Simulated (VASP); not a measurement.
Wanted: the native input for a VASP 6.6.1 run.

```
Task                   : single point
Functional             : PBE
Dispersion             : D3(BJ)
Potentials or basis    : VASP PAW PBE potentials, release 64 (Sn_d, O)
Cutoff                 : 520 eV
k mesh                 : 7 × 7 × 1
Occupations            : gaussian, width 0.05 eV
Spin                   : no spin polarisation
Dipole correction      : yes
Further INCAR settings : ALGO = Normal; EDIFF = 1e-06; NBANDS = 50; NELMDL = -8
```

The structure of SnO lies in POSCAR:

```
SnO
1.0
    4.7229721006      0.0000000000      0.0000000000
    0.0000000000      4.7229721006      0.0000000000
    0.0000000000      0.0000000000     18.9549999963
Sn O
4 4
Direct
    0.0000000000      0.0000000000      0.2565945661
    0.5000000000      0.5000000000      0.2565945661
   -0.4000000000      0.7000000000      0.4426932207
    0.1000000000      1.2000000000      0.4426932207
    0.0000000000      0.5000000000      0.2757847533
    0.5000000000      0.0000000000      0.2374043788
   -0.4000000000      1.2000000000      0.4618834080
    0.1000000000      0.7000000000      0.4235030335
```

This cell differs from its parent crystal: layers slid over each other.

One way to write it, as run:

INCAR

```
PREC = Accurate
ENCUT = 520
EDIFF = 1E-6
ISMEAR = 0
SIGMA = 0.05
LREAL = F
LASPH = T
NELM = 120
ALGO = Normal
ISIF = 2
LWAVE = F
LCHARG = F
LDIPOL = T
IDIPOL = 3
DIPOL = 0.5 0.5 0.350
GGA = PE
IVDW = 12
NBANDS = 50
GGA_COMPAT = F
NELMDL = -8
```

KPOINTS

```
regular mesh
0
Gamma
  7 7 1
```

Potentials or basis: VASP PAW PBE potentials, release 64 (Sn_d, O).

Run with:

```console
$ cat potpaw_PBE.64/Sn_d/POTCAR potpaw_PBE.64/O/POTCAR > POTCAR
$ mpirun -np 1 vasp_std > vasp.out
```

Results of the run:

The largest force is 0.720 eV/Å, the band gap on the k mesh is zero (bands 40 and 41 overlap by 0.30 eV) and the dispersion energy per atom is -0.146 eV.

Caveat: the cell differs from its parent crystal (layers slid over each other); spin-orbit coupling is left out, which moves the levels of the heavy elements.

Run time: 18 min on 1 thread of Oxide Virtual Turin-like Processor (shared host), peak memory 0.63 GiB.
